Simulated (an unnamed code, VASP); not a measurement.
Two plane-wave programs on La4ZrO

```
La Zr O
1.0
     0.00000    4.31602    4.31602
     4.31602    0.00000    4.31602
     4.31602    4.31602    0.00000
La Zr O
4 1 1
Cartesian
  3.2355 5.3966 3.2355
  5.3966 3.2355 3.2355
  5.3966 5.3966 5.3966
  3.2355 3.2355 5.3966
  0.0000 0.0000 0.0000
  2.1580 2.1580 2.1580
```

Change from the starting cell: species swapped into the HfZrFe4 type (F-43m, No. 216).

Alike in both runs: task single point; functional PBE; k mesh 4 × 4 × 4; occupations gaussian, width 0.1 eV; no spin polarisation.

|  | VASP | unnamed code |
| --- | --- | --- |
| version | VASP 6.6.1 | unnamed code |
| potentials or method | VASP PAW PBE potentials, release 64 (La, Zr_sv, O) | scalar-relativistic, plane waves, PAW |
| plane-wave cutoff (eV) | 520 | 420 |
| valence electrons in the cell | 62 | 62 |

```tsv
	VASP	unnamed code	unnamed code less VASP
gap on the k mesh at the Fermi level (eV)	none	none	-
pressure (GPa)	4.6	4.6	+0.03
rms of the force components (eV/Å)	0.038	0.029	-0.0097
```

Atom by atom the forces differ by 0.010 eV/Å (rms over components). A gap of «none» marks a metal or a gap that the smearing closes.

Neither program's run includes spin-orbit coupling.

Run times:

|  | VASP | unnamed code |
| --- | --- | --- |
| wall time | not given | 13 s |
| run on | 1 core | 1 thread |
| processor | Intel Xeon Platinum 8488C (Sapphire Rapids) | Intel Xeon at 2.5 GHz (Skylake/Cascade Lake) |
| launch command | `mpirun -np 1 vasp_std > vasp.out` | `dft run input.yaml --threads 1 --pin off --max-ram 2560MiB --backend cpu --events-out ev --progress --plain --runs-dir out` |

Each run was timed once on a shared host, so it is rough. A run may also have computed things that aren't shown. The unnamed code was a development build.
